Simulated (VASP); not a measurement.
Wanted: the native input for a VASP 6.6.1 run.

| Property | Result |
| --- | --- |
| Task | single point |
| Functional | PBE |
| Potentials or basis | VASP PAW PBE potentials, release 64 (Si) |
| Cutoff | 520 eV |
| k mesh | 4 × 4 × 6 |
| Occupations | gaussian, width 0.1 eV |
| Spin | no spin polarisation |
| Dipole correction | no |
| Further INCAR settings | ALGO = Normal; EDIFF = 1e-06; NBANDS = 11 |

The structure of Si lies in POSCAR:

```
Si
1.0
    1.1725365647     -4.2299588284      0.0000000000
    1.1725365647      4.2299588284      0.0000000000
    0.0000000000      0.0000000000      3.8020228360
Si
2
Direct
    0.8986194932      0.1013805068      0.2500000000
    0.1013805068      0.8986194932      0.7500000000
```

The input as run:

INCAR

```
SYSTEM = Si
PREC = Accurate
ENCUT = 520
EDIFF = 1E-6
ISMEAR = 0
SIGMA = 0.1
LREAL = .False.
LASPH = .True.
NELM = 100
ALGO = Normal
ISIF = 2
LWAVE = .False.
LCHARG = .False.
GGA = PE
NBANDS = 11
```

KPOINTS

```
Automatic mesh
0
Gamma
  4 4 6
  0 0 0
```

Potentials or basis: VASP PAW PBE potentials, release 64 (Si).

The run is started by

```console
$ cat potpaw_PBE.64/Si/POTCAR > POTCAR
$ mpirun -np 1 vasp_std > vasp.out
```

Results of the run:

```
Pressure               : 0.0 GPa
Band gap on the k mesh : zero (band 4 reaches 6.76 eV, above the bottom of band 5 at 6.42 eV)
```

Caveat: the k points lie up to 0.70 Å⁻¹ apart.

It took 12 s on 1 thread of Intel(R) Xeon(R) Platinum 8259CL CPU @ 2.50GHz (Skylake/Cascade Lake) (shared host), peak memory 0.17 GiB.
